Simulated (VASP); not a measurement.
Write the native input for VASP 6.6.1 that does the following.

```yaml
Task: single point
Functional: PBEsol
Potentials_or_basis: VASP PAW PBE potentials, release 64 (Cd, S)
Cutoff: 520 eV
k_mesh: 9 × 9 × 4
Occupations: gaussian, width 0.05 eV
Spin: no spin polarisation
Dipole_correction: no
Further_INCAR_settings: ALGO = Normal; EDIFF = 1e-06; NBANDS = 26
```

The structure of CdS lies in POSCAR:

```
CdS
1.0
    4.1500000000      0.0000000000      0.0000000000
   -2.0750000000      3.5940054257      0.0000000000
    0.0000000000      0.0000000000      6.7370000000
Cd S
2 2
Direct
    0.3333333333      0.6666666667      0.0000000000
    0.6666666667      0.3333333333      0.5000000000
    0.3333333333      0.6666666667      0.3750000000
    0.6666666667      0.3333333333      0.8750000000
```

The input as run:

INCAR

```
PREC = Accurate
ENCUT = 520
EDIFF = 1E-6
ISMEAR = 0
SIGMA = 0.05
LREAL = False
LASPH = True
NELM = 100
ALGO = Normal
ISIF = 2
LWAVE = False
LCHARG = False
GGA = PS
NBANDS = 26
```

KPOINTS

```
regular mesh
0
Gamma
  9 9 4
```

Potentials or basis: VASP PAW PBE potentials, release 64 (Cd, S).

Run with:

```console
$ cat potpaw_PBE.64/Cd/POTCAR potpaw_PBE.64/S/POTCAR > POTCAR
$ mpirun -np 1 vasp_std > vasp.out
```

Results of the run:

```yaml
Pressure: -0.6 GPa
Largest_force: 0.067 eV/Å
Band_gap_on_the_k_mesh: 1.06 eV
```

Caveat: the PAW data sets were made with another functional, which shifts forces and pressure a little.

Run time: 49 s on 1 thread of Intel(R) Xeon(R) 6975P-C (Granite Rapids), on a shared host, peak memory 0.25 GiB.
